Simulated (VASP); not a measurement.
# CoC4N6 (Pnnm) in VASP: single point with PBE

Aim: the single point of CoC4N6 with PBE.

Program: VASP 6.6.1. These are calculated values, not measurements. Logs are shortened: lines on timing, memory, paths and dates and some standing lists are left out, and cuts for length are marked.

## 1. The cell of the first run

It takes space group Pnnm (No. 58, orthorhombic). Conventional cell: a = 5.975 Å, b = 7.043 Å, c = 7.404 Å, α = 90.00°, β = 90.00°, γ = 90.00°. Within 2.7 Å of Co (site symmetry 2/m) lie 6 N at 2.05 to 2.18 Å. C (site symmetry 1) has 2 N at 1.17 to 1.31 Å within 1.6 Å. Within 1.6 Å of N (site symmetry 1) lie 1 C at 1.17 Å. Within 1.8 Å of N (site symmetry m) lie 2 C at 1.31 Å.

## 2. Single point, PBE, collinear spin, ferromagnetic start

Contents of INCAR:

```
SYSTEM = CoC4N6
PREC = Accurate ; ENCUT = 520
EDIFF = 1E-7 ; ISMEAR = -1
SIGMA = 0.02 ; LREAL = Auto
LASPH = .TRUE. ; NELM = 150
ALGO = Normal ; ISIF = 2
LWAVE = .FALSE. ; LCHARG = .FALSE.
ISPIN = 2 ; MAGMOM = 3 3 0 0 0 0 0 0 0 0 0 0 0 0 0 0 0 0 0 0 0 0
LORBIT = 11 ; LMAXMIX = 4
GGA = PE ; NBANDS = 76
KPAR = 4
```

Contents of KPOINTS:

```
regular mesh
0
G
  5 4 4
  0 0 0
```

Contents of POSCAR:

```
CoC4N6
1.0
    5.9748000000      0.0000000000      0.0000000000
    0.0000000000      7.0433000000      0.0000000000
    0.0000000000      0.0000000000      7.4039000000
Co C N
2 8 12
Direct
    0.0000000000      0.0000000000      0.0000000000
    0.5000000000      0.5000000000      0.5000000000
    0.2479596218      0.8400992731      0.6533800086
    0.7520403782      0.1599007269      0.6533800086
    0.2520403782      0.3400992731      0.8466199914
    0.7479596218      0.6599007269      0.8466199914
    0.7520403782      0.1599007269      0.3466199914
    0.2479596218      0.8400992731      0.3466199914
    0.7479596218      0.6599007269      0.1533800086
    0.2520403782      0.3400992731      0.1533800086
    0.1971564213      0.8955517882      0.7966968542
    0.8028435787      0.1044482118      0.7966968542
    0.3028435787      0.3955517882      0.7033031458
    0.6971564213      0.6044482118      0.7033031458
    0.8028435787      0.1044482118      0.2033031458
    0.1971564213      0.8955517882      0.2033031458
    0.6971564213      0.6044482118      0.2966968542
    0.3028435787      0.3955517882      0.2966968542
    0.1853675531      0.2664940026      0.0000000000
    0.8146324469      0.7335059974      0.0000000000
    0.3146324469      0.7664940026      0.5000000000
    0.6853675531      0.2335059974      0.5000000000
```

Potentials or basis: VASP PAW PBE potentials, release 64 (Co, C, N).

Started as:

```console
cat potpaw_PBE.64/Co/POTCAR potpaw_PBE.64/C/POTCAR potpaw_PBE.64/N/POTCAR > POTCAR
mpirun -np 4 vasp_std > vasp.out
```

OUTCAR:

```text
SYSTEM = CoC4N6
   PREC = Accurate
   ENCUT = 520
   EDIFF = 1E-7
   ISMEAR = -1
   LREAL = Auto
   LASPH = .TRUE.
   NELM = 150
   ISIF = 2
   ISPIN = 2
   LORBIT = 11
   GGA = PE

 ion  position               nearest neighbor table
   1  0.000  0.000  0.000-  11 2.05  12 2.05  15 2.05  16 2.05  19 2.18  20 2.18
   2  0.500  0.500  0.500-  13 2.05  14 2.05  17 2.05  18 2.05  21 2.18  22 2.18
   3  0.248  0.840  0.653-  11 1.17  21 1.31
   4  0.752  0.160  0.653-  12 1.17  22 1.31
   5  0.252  0.340  0.847-  13 1.17  19 1.31
   6  0.748  0.660  0.847-  14 1.17  20 1.31
   7  0.752  0.160  0.347-  15 1.17  22 1.31
   8  0.248  0.840  0.347-  16 1.17  21 1.31
[... 8 lines left out ...]
  17  0.697  0.604  0.297-   9 1.17   2 2.05
  18  0.303  0.396  0.297-  10 1.17   2 2.05
  19  0.185  0.266  0.000-   5 1.31  10 1.31   1 2.18
  20  0.815  0.734  0.000-   6 1.31   9 1.31   1 2.18
  21  0.315  0.766  0.500-   3 1.31   8 1.31   2 2.18
  22  0.685  0.234  0.500-   4 1.31   7 1.31   2 2.18

  LATTYP: Found a simple orthorhombic cell.
 ALAT       =     5.9748000000
 B/A-ratio  =     1.1788344380
 C/A-ratio  =     1.2391879226

  Lattice vectors:

 A1 = (   5.9748000000,   0.0000000000,   0.0000000000)
 A2 = (   0.0000000000,   7.0433000000,   0.0000000000)
 A3 = (   0.0000000000,   0.0000000000,   7.4039000000)

Analysis of symmetry for initial positions (statically):
=====================================================================
 Subroutine PRICEL returns:
 Original cell was already a primitive cell.

 Routine SETGRP: Setting up the symmetry group for a
 simple orthorhombic supercell.

 Subroutine GETGRP returns: Found  8 space group operations
 (whereof  4 operations were pure point group operations)
 out of a pool of  8 trial point group operations.

The static configuration has the point symmetry C_2h.
 The point group associated with its full space group is D_2h.

Analysis of symmetry for dynamics (positions and initial velocities):
=====================================================================
 Subroutine PRICEL returns:
 Original cell was already a primitive cell.

 Routine SETGRP: Setting up the symmetry group for a
 simple orthorhombic supercell.

 Subroutine GETGRP returns: Found  8 space group operations
 (whereof  4 operations were pure point group operations)
 out of a pool of  8 trial point group operations.

The dynamic configuration has the point symmetry C_2h.
 The point group associated with its full space group is D_2h.

Analysis of structural, dynamic, and magnetic symmetry:
=====================================================================
 Subroutine PRICEL returns:
 Original cell was already a primitive cell.

 Routine SETGRP: Setting up the symmetry group for a
 simple orthorhombic supercell.

 Subroutine GETGRP returns: Found  8 space group operations
 (whereof  4 operations were pure point group operations)
 out of a pool of  8 trial point group operations.

The overall configuration has the point symmetry C_2h.
 The point group associated with its full space group is D_2h.

 Subroutine INISYM returns: Found  8 space group operations
 (whereof  4 operations are pure point group operations),
 and found     1 'primitive' translations

----------------------------------------------------------------------------------------

                                     Primitive cell

  volume of cell :     311.5732

  direct lattice vectors                    reciprocal lattice vectors
     5.974800000  0.000000000  0.000000000     0.167369619  0.000000000  0.000000000
     0.000000000  7.043300000  0.000000000     0.000000000  0.141978902  0.000000000
     0.000000000  0.000000000  7.403900000     0.000000000  0.000000000  0.135063953

  length of vectors
     5.974800000  7.043300000  7.403900000     0.167369619  0.141978902  0.135063953

  position of ions in fractional coordinates (direct lattice)
     0.000000000  0.000000000  0.000000000
     0.500000000  0.500000000  0.500000000
     0.247959622  0.840099273  0.653380009
     0.752040378  0.159900727  0.653380009
     0.252040378  0.340099273  0.846619991
     0.747959622  0.659900727  0.846619991
[... 14 lines left out ...]
     0.314632447  0.766494003  0.500000000
     0.685367553  0.233505997  0.500000000

  ion indices of the primitive-cell ions
   primitive index   ion index
                 1           1
[... 80 lines left out ...]
   ions per type =               2   8  12
   NGX,Y,Z   is equivalent  to a cutoff of  13.36, 12.75, 12.57 a.u.
   NGXF,Y,Z  is equivalent  to a cutoff of  26.71, 25.49, 25.15 a.u.
 SYSTEM =  CoC4N6
   PREC   = accura    normal or accurate (medium, high low for compatibility)
   ISTART =      0    job   : 0-new  1-cont  2-samecut
   ICHARG =      2    charge: 1-file 2-atom 10-const
   ISPIN  =      2    spin polarized calculation?
   LNONCOLLINEAR =      F non collinear calculations
   LSORBIT =      F    spin-orbit coupling
   LASPH  =      T    aspherical Exc in radial PAW
   ENCUT  =  520.0 eV  38.22 Ry    6.18 a.u.  11.11 13.10 13.77*2*pi/ulx,y,z
   NELM   =    150;   NELMIN=  2; NELMDL= -5     # of ELM steps
   EDIFF  = 0.1E-06   stopping-criterion for ELM
   LREAL  =      T    real-space projection
   EDIFFG = 0.1E-05   stopping-criterion for IOM
   NSW    =      0    number of steps for IOM
   IBRION =     -1    ionic relax: 0-MD 1-quasi-New 2-CG
   NFREE  =      0    steps in history (QN), initial steepest desc. (CG)
   ISIF   =      2    stress and relaxation
   ISYM   =      2    0-nonsym 1-usesym 2-fastsym
   POTIM  = 0.5000    time-step for ionic-motion
   TEBEG  =    0.0;   TEEND  =   0.0 temperature during run
   PSTRESS=    0.0 pullay stress
   NELECT =     110.0000    total number of electrons
   NUPDOWN=      -1.0000    fix difference up-down
   EMIN   =  10.00;   EMAX   =-10.00  energy-range for DOS
   EFERMI =   0.00;   METHOD = LEGACY
   ISMEAR =    -1;   SIGMA  =   0.02  broadening in eV -4-tet -1-fermi 0-gaus
   EFERMI_NEDOS =   21; number of points for ismear=-14 and -15
   IALGO  =     38    algorithm
   IMIX   =      4    mixing-type and parameters
     AMIX     =   0.40;   BMIX     =  1.00
     AMIX_MAG =   1.60;   BMIX_MAG =  1.00
  volume/ion in A,a.u.               =      14.16        95.57
  Fermi-wavevector in a.u.,A,eV,Ry     =   1.157051  2.186509 18.215019  1.338766
  Thomas-Fermi vector in A             =   2.293665
   LORBIT       =     11    0 simple, 1 ext, 2 COOP (PROOUT), +10 PAW based schemes
   GGA     = PE    functional components
   LHFCALC =     F    Hartree Fock is set to
   AEXX    =    0.0000 exact exchange contribution
   IVDW    =     0    specifies the selected vdW correction
   LEPSILON=     F    determine dielectric tensor
   LRPA    =     F    only Hartree local field effects (RPA)
 spin polarized calculation
  energy-cutoff  :      520.00
  volume of cell :      311.57
 maximum number of plane-waves:      8418
 NGX is ok and might be reduce to    48

 number of electron     109.9999994 magnetization       6.0000696

 Free energy of the ion-electron system (eV)
  ---------------------------------------------------
  ext. energy  EPLUGINS =         0.00000000
  ---------------------------------------------------
  free energy    TOTEN  =      -179.26696019 eV

  energy without entropy =     -179.26688945  energy(sigma->0) =     -179.26692482

 E-fermi :   0.8371     XC(G=0):  -8.2926

 val. band max:        0.7099822339   @ k =   0.2000   0.2500   0.5000
 cond. band min:       0.9315402423   @ k =   0.0000   0.0000   0.2500
 fundamental gap:      0.2215580084
 Fermi energy:         0.8371173992

 spin component 1

 k-point     1 :       0.0000    0.0000    0.0000
  band No.  band energies     occupation
      1     -19.4286      1.00000
      2     -19.2948      1.00000
      3     -19.2657      1.00000
      4     -19.2635      1.00000
      5     -17.5335      1.00000
      6     -17.3112      1.00000
[... 1669 lines left out ...]
     66       5.2847      0.00000
     67       5.3973      0.00000

 [... further k-points ...]

 spin component 2

 k-point     1 :       0.0000    0.0000    0.0000
  band No.  band energies     occupation
      1     -19.3685      1.00000
      2     -19.2357      1.00000
      3     -19.2064      1.00000
      4     -19.2032      1.00000
      5     -17.4655      1.00000
      6     -17.2417      1.00000
[... 1669 lines left out ...]
     66       5.4019      0.00000
     67       5.5274      0.00000

 [... further k-points ...]

 [bands above 67 left out]

------------------------ aborting loop because EDIFF is reached ----------------------------------------

  FORCE on cell =-STRESS in cart. coord.  units (eV):
  Direction    XX          YY          ZZ          XY          YZ          ZX
  --------------------------------------------------------------------------------------
  -------------------------------------------------------------------------------------
  Total        2.0504901      2.0540659      3.7157527     -0.0000000      0.0000000      0.0000000
  in kB       10.5440671     10.5624543     19.1072103     -0.0000000      0.0000000      0.0000000
  external PRESSURE =      13.4045773 kB  Pullay stress =       0.0000000 kB

 VOLUME and BASIS-vectors are now :
 -----------------------------------------------------------------------------
  energy-cutoff  :      520.00
  volume of cell :      311.57
      direct lattice vectors                 reciprocal lattice vectors
     5.974800000  0.000000000  0.000000000     0.167369619  0.000000000  0.000000000
     0.000000000  7.043300000  0.000000000     0.000000000  0.141978902  0.000000000
     0.000000000  0.000000000  7.403900000     0.000000000  0.000000000  0.135063953

 POSITION                                       TOTAL-FORCE (eV/Angst)
 -----------------------------------------------------------------------------------
      0.00000      0.00000      0.00000         0.000000     -0.000000     -0.000000
      2.98740      3.52165      3.70195         0.000000     -0.000000     -0.000000
      1.48151      5.91707      4.83756         0.090830     -0.121095     -0.262940
      4.49329      1.12623      4.83756        -0.090830      0.121095     -0.262940
      1.50589      2.39542      6.26829        -0.090830     -0.121095      0.262940
      4.46891      4.64788      6.26829         0.090830      0.121095      0.262940
[... 14 lines left out ...]
      1.87987      5.39865      3.70195        -0.027260      0.034345     -0.000000
      4.09493      1.64465      3.70195         0.027260     -0.034345     -0.000000
 -----------------------------------------------------------------------------------
    total drift:                               -0.000000     -0.000000      0.000000

  FREE ENERGIE OF THE ION-ELECTRON SYSTEM (eV)
  ---------------------------------------------------
  free  energy   TOTEN  =      -179.2669601867 eV

  energy  without entropy=     -179.2668894460  energy(sigma->0) =     -179.26692482

 total charge

# of ion       s       p       d       tot
------------------------------------------
    1        0.315   0.437   7.087   7.839
    2        0.315   0.437   7.087   7.839
    3        0.918   1.806   0.000   2.724
    4        0.918   1.806   0.000   2.724
    5        0.918   1.806   0.000   2.724
    6        0.918   1.806   0.000   2.724
[... 14 lines left out ...]
   21        1.221   2.744   0.000   3.965
   22        1.221   2.744   0.000   3.965
--------------------------------------------------
tot         23.222  46.917  14.174  84.313

 magnetization (x)

# of ion       s       p       d       tot
------------------------------------------
    1        0.008   0.007   2.513   2.528
    2        0.008   0.007   2.513   2.528
    3        0.004  -0.002   0.000   0.002
    4        0.004  -0.002   0.000   0.002
    5        0.004  -0.002   0.000   0.002
    6        0.004  -0.002   0.000   0.002
[... 14 lines left out ...]
   21        0.012   0.042   0.000   0.054
   22        0.012   0.042   0.000   0.054
--------------------------------------------------
tot          0.221   0.536   5.026   5.782
```

It took 8.5 min on 4 MPI ranks of AMD EPYC 9R45 (Zen 5), shared host; peak memory 0.99 GiB.

What came out:

| Property | Result |
| --- | --- |
| Free energy | -179.2670 eV |
| Pressure | 1.3 GPa |
| Largest force | 0.305 eV/Å |
| Band gap on the k mesh | 0.22 eV (least direct gap 0.34 eV) |
| Net moment | 6.00 μB per cell |
| Site moments | Co +2.53; C +0.00; N +0.06, +0.05 (each value once) μB |
| Valence electrons inside the program's atomic spheres | Co 7.84; C 2.72; N 3.87, 3.96 (each value once) |

Forces in eV/Å, atoms in the order of the input:
```
Co   0.000  0.000  0.000
Co   0.000  0.000  0.000
C    0.091 -0.121 -0.263
C   -0.091  0.121 -0.263
C   -0.091 -0.121  0.263
C    0.091  0.121  0.263
C   -0.091  0.121  0.263
C    0.091 -0.121  0.263
C    0.091  0.121 -0.263
C   -0.091 -0.121 -0.263
N   -0.083  0.105  0.274
N    0.083 -0.105  0.274
N    0.083  0.105 -0.274
N   -0.083 -0.105 -0.274
N    0.083 -0.105 -0.274
N   -0.083  0.105 -0.274
N   -0.083 -0.105  0.274
N    0.083  0.105  0.274
N    0.027  0.034  0.000
N   -0.027 -0.034  0.000
N   -0.027  0.034  0.000
N    0.027 -0.034  0.000
```

A k mesh can miss the band edges.
